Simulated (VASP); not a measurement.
**Nb3C5: relaxation of cell and atoms with PBE**

Nb3C5:

```
Nb C
1.0
     5.03818    0.00000    0.00000
     0.00000    5.03818    0.00000
     0.00000    0.00000    5.03818
Nb C
3 5
Direct
  0.50000 0.00000 0.00000
  0.00000 0.50000 0.00000
  0.00000 0.00000 0.50000
  0.00000 0.50000 0.50000
  0.50000 0.00000 0.50000
  0.50000 0.50000 0.00000
  0.00000 0.00000 0.00000
  0.50000 0.50000 0.50000
```

The cell was generated, and may not be a known phase.

```yaml
Program: VASP 6.6.1
Task: relaxation of cell and atoms
Functional: PBE
Potentials_or_basis: VASP PAW PBE potentials, release 64 (Nb_sv, C)
Cutoff: 600 eV
k_mesh: 3 × 3 × 3
Occupations: gaussian, width 0.2 eV
Spin: no spin polarisation
Dipole_correction: no
Further_INCAR_settings: ALGO = Normal; EDIFF = 1e-07; IBRION = 2; EDIFFG = -0.08; NSW = 36; ISIF = 3
```

| Property | Result |
| --- | --- |
| Relaxed volume | 10.82 Å³/atom |
| Relaxed cell | a = 4.424 Å, b = 4.424 Å, c = 4.424 Å, α = 90.00°, β = 90.00°, γ = 90.00° |
| Space group after relaxing (to 0.1 Å) | Pm-3m (No. 221) |
| Energy gained by relaxing | 1034.2 meV/atom |
| Ionic steps | 5 |
| Pressure after relaxing | 0.0 GPa |
| Band gap on the k mesh | zero (an odd number of electrons rules out a gap without spin polarisation) |

Step by step:
| step | energy change (eV) | largest force (eV/Å) | pressure (GPa) | volume (Å³) |
| --- | --- | --- | --- | --- |
| 1 | 0.0000 | 0.0000 | -45.14 | 127.89 |
| 2 | 2.7175 | 0.0000 | 185.25 | 61.33 |
| 3 | -8.2164 | 0.0000 | -7.20 | 89.08 |
| 4 | -8.2672 | 0.0000 | -2.52 | 87.42 |
| 5 | -8.2738 | 0.0000 | 0.04 | 86.57 |

Final structure:
```
Nb C
1.0
     4.42377    0.00000    0.00000
     0.00000    4.42377    0.00000
     0.00000    0.00000    4.42377
Nb C
3 5
Direct
  0.50000 0.00000 0.00000
  0.00000 0.50000 0.00000
  0.00000 0.00000 0.50000
  0.00000 0.50000 0.50000
  0.50000 0.00000 0.50000
  0.50000 0.50000 0.00000
  0.00000 0.00000 0.00000
  0.50000 0.50000 0.50000
```

Levels at points of the mesh, in eV from the Fermi level:
| k point | band 25 | band 26 | band 27 | band 28 | band 29 | band 30 | band 31 | band 32 | band 33 | band 34 |
| --- | --- | --- | --- | --- | --- | --- | --- | --- | --- | --- |
| (0.00, 0.00, 0.00) | -2.28 | -2.28 | -0.60 | -0.60 | -0.60 | 0.14 | 0.14 | 0.14 | 0.26 | 0.26 |

Run time: 4.7 min on 1 thread of Intel Xeon 8481C, with other jobs on the host, peak memory 0.26 GiB.

Caveat: the k points lie up to 0.47 Å⁻¹ apart in the final cell, too coarse for converged energies and pressures of a metal; the volume moved by over 15 % at a fixed basis, so the end points are rough; the highest band is partly filled, so the run has too few bands; an odd number of electrons without spin polarisation forces a metal; a magnetic or distorted state may lie lower.
